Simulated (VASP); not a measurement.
# RuC32 (a cell with a defect) in VASP: notebook

The runs below take RuC32 (a cell with a defect) through single point, with r2SCAN, PBE.

Everything below comes from runs of VASP 6.6.1. Logs are shortened: lines on timing, memory, paths and dates and some standing lists are left out, and cuts for length are marked.

### 1 The cell of the first run

The cell holds a defect, 33 atoms: a = 6.186 Å, b = 6.186 Å, c = 6.186 Å, α = 109.47°, β = 109.47°, γ = 109.47°.

### 2 Single point, r2SCAN

POSCAR

```
RuC32
1.0
   -3.5716218665      3.5716218665      3.5716218665
    3.5716218665     -3.5716218665      3.5716218665
    3.5716218665      3.5716218665     -3.5716218665
C Ru
32 1
Direct
   -0.0217137963     -0.0246066326     -0.0239087197
   -0.0016012452      0.2523937113      0.7497051575
    0.0250774725      0.5093681795      0.5079574132
    0.0008673946      0.7536656213      0.2524560874
    0.2516096104     -0.0003642010      0.7546491734
    0.2493145262      0.2353995630      0.5495957996
    0.1954910010      0.4674164319      0.1958962843
    0.2526055584      0.7563798358      0.0001708347
    0.5007896371      0.0119030266      0.4956902696
    0.5489818785      0.2522239779      0.2478731937
    0.5009341748      0.5138749802      0.0294256651
    0.5095814876      0.7968566630      0.7595337758
    0.7582100616      0.0041318406      0.2536187561
    0.7481032331      0.2502101899      0.0010013507
    0.7484584322      0.4895853718      0.7920891693
    0.7748756788      0.7734830175      0.4996257836
    0.0056411520      0.0014488660      0.7471753772
    0.0046346228      0.2509498990      0.5096143013
   -0.0082956862      0.5026893486      0.2442665943
   -0.0012442311      0.7481224340      0.0038923553
    0.2472052761     -0.0097820967      0.5015282049
    0.1700798009      0.2299203950      0.1747198060
    0.2439969223      0.5073779607     -0.0051695341
    0.2576209281      0.7610712096      0.7558228998
    0.5101452764      0.0045652733      0.2507299586
    0.5001149540      0.2464298437     -0.0006174939
    0.5043366889      0.4554495867      0.7935094661
    0.5485576736      0.8208463947      0.5463687110
    0.7501554776      0.0038902158      0.0064255962
    0.7546397669      0.2487141568      0.7557891875
    0.7841801565      0.5108768803      0.4637382049
    0.7569798648      0.7629622576      0.2541759434
    0.4705783481      0.4706521833      0.4832932550
```

INCAR.step1

```
ALGO     = Normal         # electronic algorithm
EDIFF    = 1E-5           # SCF threshold, eV
ENCUT    = 580            # plane-wave cutoff, eV
GGA      = PE             # functional
GGA_COMPAT= False        
ISMEAR   = -1             # smearing method
LASPH    = True           # aspherical terms in the spheres
LCHARG   = False          # write CHGCAR
LREAL    = Auto         
LWAVE    = True           # write WAVECAR
NBANDS   = 93             # bands
NELM     = 120            # most SCF steps
PREC     = Accurate       # precision mode
SIGMA    = 0.01           # smearing width, eV
```

INCAR.step2

```
ALGO     = Normal         # electronic algorithm
EDIFF    = 1E-6           # SCF threshold, eV
ENCUT    = 580            # plane-wave cutoff, eV
GGA_COMPAT= False        
ISIF     = 2              # what is computed and relaxed
ISMEAR   = -1             # smearing method
ISTART   = 1            
LASPH    = True           # aspherical terms in the spheres
LCHARG   = True           # write CHGCAR
LELF     = True           # ELF
LMIXTAU  = True         
LREAL    = Auto         
LVHAR    = True         
LWAVE    = False          # write WAVECAR
METAGGA  = R2SCAN         # meta-GGA
NBANDS   = 93             # bands
NELM     = 120            # most SCF steps
PREC     = Accurate       # precision mode
SIGMA    = 0.01           # smearing width, eV
```

KPOINTS

```
Automatic mesh
0
Gamma
  1 1 1
  0.25 0.25 0.25
```

Potentials or basis: VASP PAW PBE potentials, release 64 (C, Ru_pv).

Started as:

```sh
$ cat potpaw_PBE.64/C/POTCAR potpaw_PBE.64/Ru_pv/POTCAR > POTCAR
$ cp INCAR.step1 INCAR
$ mpirun -np 1 vasp_std > vasp.out
$ cp INCAR.step2 INCAR
$ mpirun -np 1 vasp_std > vasp.out
```

OUTCAR:

```text
EDIFF = 1E-6
   ENCUT = 580
   ISIF = 2
   ISMEAR = -1
   ISTART = 1
   LASPH = True
   LREAL = Auto
   METAGGA = R2SCAN
   NELM = 120
   PREC = Accurate

 ion  position               nearest neighbor table
   1  0.978  0.975  0.976-  22 1.37  20 1.51  17 1.53  29 1.54
   2  0.998  0.252  0.750-  18 1.50  30 1.51  23 1.54  17 1.56
   3  0.025  0.509  0.508-  31 1.43  24 1.51  19 1.56  18 1.56
   4  0.001  0.754  0.252-  21 1.51  19 1.52  20 1.52  32 1.53
   5  0.252  1.000  0.755-  24 1.49  17 1.51  26 1.53  21 1.54
   6  0.249  0.235  0.550-  21 1.44  18 1.49  27 1.49  33 1.90
   7  0.195  0.467  0.196-  22 1.38  23 1.45  19 1.46  33 2.00
   8  0.253  0.756  0.000-  23 1.51  24 1.53  25 1.56  20 1.56
   9  0.501  0.012  0.496-  28 1.41  25 1.52  21 1.54  30 1.55
  10  0.549  0.252  0.248-  26 1.45  25 1.48  31 1.48  33 1.94
  11  0.501  0.514  0.029-  27 1.39  32 1.51  23 1.52  26 1.60
  12  0.510  0.797  0.760-  29 1.45  28 1.46  24 1.49  33 2.04
  13  0.758  0.004  0.254-  32 1.49  29 1.51  25 1.53  18 1.55
  14  0.748  0.250  0.001-  26 1.52  19 1.53  30 1.53  29 1.54
  15  0.748  0.490  0.792-  30 1.45  27 1.46  20 1.51  33 2.04
  16  0.775  0.773  0.500-  17 1.46  32 1.46  31 1.59  28 1.62  33 2.11
  17  0.006  0.001  0.747-  16 1.46   5 1.51   1 1.53   2 1.56
  18  0.005  0.251  0.510-   6 1.49   2 1.50  13 1.55   3 1.56
  19  0.992  0.503  0.244-   7 1.46   4 1.52  14 1.53   3 1.56
  20  0.999  0.748  0.004-  15 1.51   1 1.51   4 1.52   8 1.56
  21  0.247  0.990  0.502-   6 1.44   4 1.51   5 1.54   9 1.54
  22  0.170  0.230  0.175-   1 1.37   7 1.38  33 1.79
  23  0.244  0.507  0.995-   7 1.45   8 1.51  11 1.52   2 1.54
  24  0.258  0.761  0.756-  12 1.49   5 1.49   3 1.51   8 1.53
  25  0.510  0.005  0.251-  10 1.48   9 1.52  13 1.53   8 1.56
  26  0.500  0.246  0.999-  10 1.45  14 1.52   5 1.53  11 1.60
  27  0.504  0.455  0.794-  11 1.39  15 1.46   6 1.49  33 1.90
  28  0.549  0.821  0.546-   9 1.41  12 1.46  16 1.62  33 1.92
  29  0.750  0.004  0.006-  12 1.45  13 1.51  14 1.54   1 1.54
  30  0.755  0.249  0.756-  15 1.45   2 1.51  14 1.53   9 1.55
  31  0.784  0.511  0.464-   3 1.43  10 1.48  16 1.59  33 1.92
  32  0.757  0.763  0.254-  16 1.46  13 1.49  11 1.51   4 1.53
  33  0.471  0.471  0.483-  22 1.79  27 1.90   6 1.90  28 1.92  31 1.92  10 1.94   7 2.00  15 2.04
                            12 2.04  16 2.11

  LATTYP: Found a body centered cubic cell.
 ALAT       =     7.1432437330

  Lattice vectors:

 A1 = (  -3.5716218665,   3.5716218665,   3.5716218665)
 A2 = (   3.5716218665,  -3.5716218665,   3.5716218665)
 A3 = (   3.5716218665,   3.5716218665,  -3.5716218665)

Analysis of symmetry for initial positions (statically):
=====================================================================
 Subroutine PRICEL returns:
 Original cell was already a primitive cell.

 Routine SETGRP: Setting up the symmetry group for a
 body centered cubic supercell.

 Subroutine GETGRP returns: Found  1 space group operations
 (whereof  1 operations were pure point group operations)
 out of a pool of 48 trial point group operations.

The static configuration has the point symmetry C_1 .

Analysis of symmetry for dynamics (positions and initial velocities):
=====================================================================
 Subroutine PRICEL returns:
 Original cell was already a primitive cell.

 Routine SETGRP: Setting up the symmetry group for a
 body centered cubic supercell.

 Subroutine GETGRP returns: Found  1 space group operations
 (whereof  1 operations were pure point group operations)
 out of a pool of 48 trial point group operations.

The dynamic configuration has the point symmetry C_1 .

 Subroutine INISYM returns: Found  1 space group operations
 (whereof  1 operations are pure point group operations),
 and found     1 'primitive' translations

----------------------------------------------------------------------------------------

                                     Primitive cell

  volume of cell :     182.2453

  direct lattice vectors                    reciprocal lattice vectors
    -3.571621867  3.571621867  3.571621867     0.000000000  0.139992423  0.139992423
     3.571621867 -3.571621867  3.571621867     0.139992423  0.000000000  0.139992423
     3.571621867  3.571621867 -3.571621867     0.139992423  0.139992423  0.000000000

  length of vectors
     6.186230538  6.186230538  6.186230538     0.197979184  0.197979184  0.197979184

  position of ions in fractional coordinates (direct lattice)
     0.978286204  0.975393367  0.976091280
     0.998398755  0.252393711  0.749705158
     0.025077473  0.509368180  0.507957413
     0.000867395  0.753665621  0.252456087
     0.251609610  0.999635799  0.754649173
     0.249314526  0.235399563  0.549595800
[... 25 lines left out ...]
     0.756979865  0.762962258  0.254175943
     0.470578348  0.470652183  0.483293255

  ion indices of the primitive-cell ions
   primitive index   ion index
[... 46 lines left out ...]
   NGXF,Y,Z  is equivalent  to a cutoff of  26.87, 26.87, 26.87 a.u.
 SYSTEM =  unknown system
   PREC   = accura    normal or accurate (medium, high low for compatibility)
   ISTART =      1    job   : 0-new  1-cont  2-samecut
   ICHARG =      0    charge: 1-file 2-atom 10-const
   ISPIN  =      1    spin polarized calculation?
   LNONCOLLINEAR =      F non collinear calculations
   LSORBIT =      F    spin-orbit coupling
   LASPH  =      T    aspherical Exc in radial PAW
   ENCUT  =  580.0 eV  42.63 Ry    6.53 a.u.  12.15 12.15 12.15*2*pi/ulx,y,z
   NELM   =    120;   NELMIN=  2; NELMDL=  0     # of ELM steps
   EDIFF  = 0.1E-05   stopping-criterion for ELM
   LREAL  =      T    real-space projection
   EDIFFG = 0.1E-04   stopping-criterion for IOM
   NSW    =      0    number of steps for IOM
   IBRION =     -1    ionic relax: 0-MD 1-quasi-New 2-CG
   NFREE  =      0    steps in history (QN), initial steepest desc. (CG)
   ISIF   =      2    stress and relaxation
   ISYM   =      2    0-nonsym 1-usesym 2-fastsym
   POTIM  = 0.5000    time-step for ionic-motion
   TEBEG  =    0.0;   TEEND  =   0.0 temperature during run
   PSTRESS=    0.0 pullay stress
   NELECT =     142.0000    total number of electrons
   NUPDOWN=      -1.0000    fix difference up-down
   EMIN   =  10.00;   EMAX   =-10.00  energy-range for DOS
   EFERMI =   0.00;   METHOD = LEGACY
   ISMEAR =    -1;   SIGMA  =   0.01  broadening in eV -4-tet -1-fermi 0-gaus
   EFERMI_NEDOS =   21; number of points for ismear=-14 and -15
   IALGO  =     38    algorithm
   IMIX   =      4    mixing-type and parameters
     AMIX     =   0.40;   BMIX     =  1.00
     AMIX_MAG =   1.60;   BMIX_MAG =  1.00
  volume/ion in A,a.u.               =       5.52        37.27
  Fermi-wavevector in a.u.,A,eV,Ry     =   1.506441  2.846761 30.876580  2.269365
  Thomas-Fermi vector in A             =   2.617158
   LORBIT       =      0    0 simple, 1 ext, 2 COOP (PROOUT), +10 PAW based schemes
   METAGGA = R2SCAN    functional components
   LHFCALC =     F    Hartree Fock is set to
   AEXX    =    0.0000 exact exchange contribution
   IVDW    =     0    specifies the selected vdW correction
   LEPSILON=     F    determine dielectric tensor
   LRPA    =     F    only Hartree local field effects (RPA)
 non-spin polarized calculation
  energy-cutoff  :      580.00
  volume of cell :      182.25
 maximum number of plane-waves:      5828
 NGX is ok and might be reduce to    48

 number of electron     141.9999999 magnetization

 Free energy of the ion-electron system (eV)
  ---------------------------------------------------
  ext. energy  EPLUGINS =         0.00000000
  ---------------------------------------------------
  free energy    TOTEN  =      -316.52534909 eV

  energy without entropy =     -316.52534909  energy(sigma->0) =     -316.52534909

 E-fermi :  12.4354     XC(G=0): -14.6942

 val. band max:       12.1861034274   @ k =   0.2500   0.2500   0.2500
 cond. band min:      13.2201961377   @ k =   0.2500   0.2500   0.2500
 fundamental gap:      1.0340927103
 Fermi energy:        12.4354260366

 k-point     1 :       0.2500    0.2500    0.2500
  band No.  band energies     occupation
      1     -34.2394      2.00000
      2     -33.9707      2.00000
      3     -33.7925      2.00000
      4     -11.1186      2.00000
      5     -10.8415      2.00000
      6     -10.4402      2.00000
[... 75 lines left out ...]
     82      17.5126      0.00000
     83      17.7400      0.00000
 [bands above 83 left out]

------------------------ aborting loop because EDIFF is reached ----------------------------------------

  FORCE on cell =-STRESS in cart. coord.  units (eV):
  Direction    XX          YY          ZZ          XY          YZ          ZX
  --------------------------------------------------------------------------------------
  -------------------------------------------------------------------------------------
  Total       57.0834995     70.9589102     62.3107202      4.4304550    -11.6457101     -4.0863031
  in kB      501.8394072    623.8226060    547.7935858     38.9495553   -102.3811841    -35.9240051
  external PRESSURE =     557.8185330 kB  Pullay stress =       0.0000000 kB

 VOLUME and BASIS-vectors are now :
 -----------------------------------------------------------------------------
  energy-cutoff  :      580.00
  volume of cell :      182.25
      direct lattice vectors                 reciprocal lattice vectors
    -3.571621867  3.571621867  3.571621867     0.000000000  0.139992423  0.139992423
     3.571621867 -3.571621867  3.571621867     0.139992423  0.000000000  0.139992423
     3.571621867  3.571621867 -3.571621867     0.139992423  0.139992423  0.000000000

 POSITION                                       TOTAL-FORCE (eV/Angst)
 -----------------------------------------------------------------------------------
      3.47590      3.49656      3.49158         0.177463      0.077558      0.170445
      0.01322      5.34211      1.78969        -0.004492     -0.052823      0.015001
      3.54394      0.08453      0.09461         0.110562     -0.116779     -0.030127
      3.59039     -1.78703      1.79323         0.000849      0.016518      0.004336
      5.36699      0.02365      1.77365        -0.007055      0.032100     -0.039407
      1.91325      2.01265     -0.23173        -0.028951      0.062812      0.086591
[... 25 lines left out ...]
      0.92919      0.88645      4.52084         0.067503      0.021167     -0.028502
      1.72640      1.72588      1.63558        -0.145091     -0.135164     -0.152320
 -----------------------------------------------------------------------------------
    total drift:                                0.003170     -0.001826     -0.008195

  FREE ENERGIE OF THE ION-ELECTRON SYSTEM (eV)
  ---------------------------------------------------
  free  energy   TOTEN  =      -316.5253490932 eV

  energy  without entropy=     -316.5253490932  energy(sigma->0) =     -316.52534909
```

Wall time 4.9 min (1 thread of Intel Xeon 8481C, shared host); peak memory 0.38 GiB.

Results:

```yaml
Free_energy: -316.5253 eV
Pressure: 55.8 GPa
Largest_force: 0.258 eV/Å
Band_gap_on_the_k_mesh: 1.03 eV
```

Forces in eV/Å, atoms in the order of the input:
```
C    0.177  0.078  0.170
C   -0.004 -0.053  0.015
C    0.111 -0.117 -0.030
C    0.001  0.017  0.004
C   -0.007  0.032 -0.039
C   -0.029  0.063  0.087
C   -0.093  0.079 -0.114
C   -0.049  0.003 -0.008
C   -0.086  0.134 -0.058
C    0.071 -0.053  0.048
C   -0.143 -0.109  0.130
C   -0.025  0.046  0.065
C   -0.049 -0.003 -0.030
C    0.002 -0.012 -0.001
C   -0.022 -0.033 -0.108
C    0.019  0.029  0.057
C   -0.097 -0.021 -0.021
C    0.000  0.087 -0.009
C   -0.102  0.028  0.086
C    0.030 -0.013 -0.053
C    0.084 -0.073  0.027
C    0.112  0.031  0.125
C    0.042  0.025 -0.064
C   -0.003 -0.006  0.056
C    0.047  0.002  0.063
C    0.006  0.130 -0.071
C    0.028 -0.015  0.018
C   -0.018 -0.047 -0.076
C   -0.020 -0.064 -0.063
C    0.087 -0.049  0.070
C    0.009 -0.002 -0.097
C    0.068  0.021 -0.029
Ru  -0.145 -0.135 -0.152
```

Caveat: the k points lie up to 1.24 Å⁻¹ apart, too coarse for converged energies, forces and pressures; the PAW data sets were made with another functional, which shifts forces and pressure a little.

(Continued in part 2 of 2.)
